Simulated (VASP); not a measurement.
**Y2F: single point with PBE**

Crystal: Y2F.

```
CELL_PARAMETERS angstrom
3.70512 -0.00416 -0.00127
-1.85637 3.19975 0.01154
-0.00816 0.08048 24.43907
ATOMIC_POSITIONS crystal
Y 0.33129 0.66726 0.07512
Y 0.33521 0.66442 0.57523
Y 0.66633 0.33394 0.42487
Y 0.66723 0.33436 0.92477
Y 0.66407 0.33636 0.19315
Y 0.66850 0.33364 0.69323
Y 0.33109 0.66647 0.30684
Y 0.33492 0.66418 0.80677
F 0.66532 0.33395 0.02854
F 0.66758 0.33132 0.52882
F 0.33522 0.66588 0.47146
F 0.33324 0.66823 0.97121
```

```json
{"Program": "VASP 6.6.1", "Task": "single point", "Functional": "PBE", "Potentials or basis": "VASP PAW PBE potentials, release 64 (Y_sv, F)", "Cutoff": "600 eV", "k mesh": "6 × 6 × 1", "Occupations": "gaussian, width 0.2 eV", "Spin": "no spin polarisation", "Dipole correction": "no", "Further INCAR settings": "ALGO = Normal; EDIFF = 1e-06; NBANDS = 70"}
```

- Pressure: -0.1 GPa
- Largest force: 0.020 eV/Å
- Band gap on the k mesh: zero (bands 58 and 59 overlap by 1.35 eV)

Forces in eV/Å, atoms in the order of the input:
```
Y    0.004 -0.003  0.002
Y   -0.001 -0.002  0.002
Y    0.002  0.001 -0.002
Y   -0.003  0.004 -0.001
Y    0.005 -0.001  0.007
Y    0.002  0.000  0.005
Y    0.001 -0.001 -0.007
Y   -0.004  0.001 -0.005
F    0.000  0.000  0.020
F   -0.003  0.003  0.014
F   -0.002  0.001 -0.019
F    0.001 -0.002 -0.017
```

Stress tensor (GPa, compression positive):
```
-0.13  0.05  0.00
 0.05 -0.02 -0.11
 0.00 -0.11 -0.09
```

Levels at points of the mesh, in eV from the Fermi level:
| k point | band 55 | band 56 | band 57 | band 58 | band 59 | band 60 | band 61 | band 62 |
| --- | --- | --- | --- | --- | --- | --- | --- | --- |
| (0.00, 0.00, 0.00) | -1.31 | -1.14 | 0.91 | 1.15 | 1.21 | 1.34 | 1.52 | 1.54 |
| (0.50, 0.00, 0.00) | -0.73 | -0.68 | -0.47 | -0.35 | -0.18 | 0.04 | 0.06 | 0.08 |
| (0.00, 0.50, 0.00) | -0.74 | -0.70 | -0.48 | -0.35 | -0.19 | 0.05 | 0.06 | 0.07 |
| (0.50, 0.50, 0.00) | -0.73 | -0.69 | -0.47 | -0.35 | -0.17 | 0.04 | 0.05 | 0.08 |

Run time: 30 min on 1 thread of Oxide Virtual Turin-like Processor (shared host), peak memory 0.63 GiB.
